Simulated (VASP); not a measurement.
Wanted: the native input for a VASP 6.6.1 run.

```yaml
Task: single point
Functional: LDA
Potentials_or_basis: VASP PAW LDA potentials, release 64 (Bi_d, Te, I)
Cutoff: 400 eV
k_mesh: 6 × 6 × 1
Occupations: gaussian, width 0.01 eV
Spin: no spin polarisation
Dipole_correction: yes
Further_INCAR_settings: ALGO = Normal; EDIFF = 1e-06; NBANDS = 21; NELMDL = -8
```

The structure of BiTeI lies in POSCAR:

```
BiTeI
1.0
    4.4018413670      0.0000000000      0.0000000000
   -2.2009206835      3.8121064472      0.0000000000
    0.0000000000      0.0000000000     30.7952756536
Bi Te I
1 1 1
Direct
    0.0000000000      0.0000000000      0.2962930924
    0.3333333333      0.6666666667      0.3512277684
    0.6666666667      0.3333333333      0.2292369997
```

The input as run:

INCAR

```
  PREC = Accurate
  ENCUT = 400
  EDIFF = 1E-6
  ISMEAR = 0
  SIGMA = 0.01
  LREAL = False
  LASPH = True
  NELM = 120
  ALGO = Normal
  ISIF = 2
  LWAVE = False
  LCHARG = False
  LDIPOL = True
  IDIPOL = 3
  DIPOL = 0.5 0.5 0.292
  GGA = CA
  NBANDS = 21
  GGA_COMPAT = False
  NELMDL = -8
```

KPOINTS

```
Automatic mesh
0
Gamma
  6 6 1
```

Potentials or basis: VASP PAW LDA potentials, release 64 (Bi_d, Te, I).

The run is started by

```sh
$ cat potpaw_LDA.64/Bi_d/POTCAR potpaw_LDA.64/Te/POTCAR potpaw_LDA.64/I/POTCAR > POTCAR
$ mpirun -np 1 vasp_std > vasp.out
```

It gave:

```
Largest force          : 0.325 eV/Å
Band gap on the k mesh : 1.44 eV (least direct gap 1.81 eV)
```

Caveat: spin-orbit coupling is left out, which moves the levels of the heavy elements.

Run time: 59 s on 1 thread of Intel Xeon 8481C (shared host), peak memory 0.37 GiB.
